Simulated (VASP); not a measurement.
## TiSe2: single point with PBE+D3(BJ)

TiSe2, a slab with vacuum:

```
Ti Se
1.0
     3.45430    0.00000    0.00000
    -1.72715    2.99151    0.00000
     0.00000    0.00000   32.00000
Ti Se
1 2
Direct
  0.00000 0.00000 0.50000
  0.33333 0.66667 0.55061
  0.33333 0.66667 0.44939
```

| Quantity | Value |
| --- | --- |
| Program | VASP 6.6.1 |
| Task | single point |
| Functional | PBE |
| Dispersion | D3(BJ) |
| Potentials or basis | VASP PAW PBE potentials, release 64 (Ti_sv, Se) |
| Cutoff | 400 eV |
| k mesh | 6 × 6 × 1 |
| Occupations | gaussian, width 0.1 eV |
| Spin | no spin polarisation |
| Dipole correction | yes |
| Further INCAR settings | ALGO = Normal; EDIFF = 1e-06; NBANDS = 19; NELMDL = -8 |

The largest force is 0.026 eV/Å. The band gap on the k mesh is 0.55 eV (least direct gap 0.85 eV) and the dispersion energy per atom is -0.307 eV. The ionisation potential of the upper face is 6.09 eV.

Forces on the atoms (eV/Å):
```
Ti   0.000  0.000  0.000
Se   0.000  0.000  0.026
Se   0.000  0.000 -0.026
```

Levels at points of the mesh, in eV from the valence-band top:
```
           k point  band 10  band 11  band 12  band 13  band 14  band 15
(0.00, 0.00, 0.00)    -0.71     0.00     0.00     1.42     3.17     3.17
(0.50, 0.00, 0.00)    -1.37    -0.53    -0.30     0.55     2.33     2.67
```

Wall time 67 s on 1 thread of Intel Xeon 8481C (shared host), peak memory 0.36 GiB.
